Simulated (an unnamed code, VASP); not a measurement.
# Rb in VASP and in the unnamed code

```xyz
2
Lattice="-4.4478 4.4478 2.3925 4.4478 -4.4478 2.3925 4.4478 4.4478 -2.3925" Properties=species:S:1:pos:R:3 pbc="T T T"
Rb    4.4478    0.0000    1.1962
Rb    0.0000    0.0000    2.3925
```

Alike in both runs: functional PBE; k mesh 14 × 14 × 14; occupations gaussian, width 0.1 eV; no spin polarisation.

The unnamed code relaxed the structure, and its values are those at the end. VASP's run is a single point on that final structure, the one shown.

```csv
,VASP,unnamed code
version,VASP 6.6.1,unnamed code
potentials or method,"VASP PAW PBE potentials, release 64 (Rb_sv)","scalar-relativistic, plane waves, PAW"
plane-wave cutoff (eV),520,420
valence electrons in the cell,18,18
```

```tsv
	VASP	unnamed code	unnamed code less VASP
gap on the k mesh at the Fermi level (eV)	none	none	-
pressure (GPa)	0.0	0.0	0.00
```

A gap of «none» marks a metal or a gap that the smearing closes. With one functional, cell and mesh, what is left measures potentials, basis and numerics.
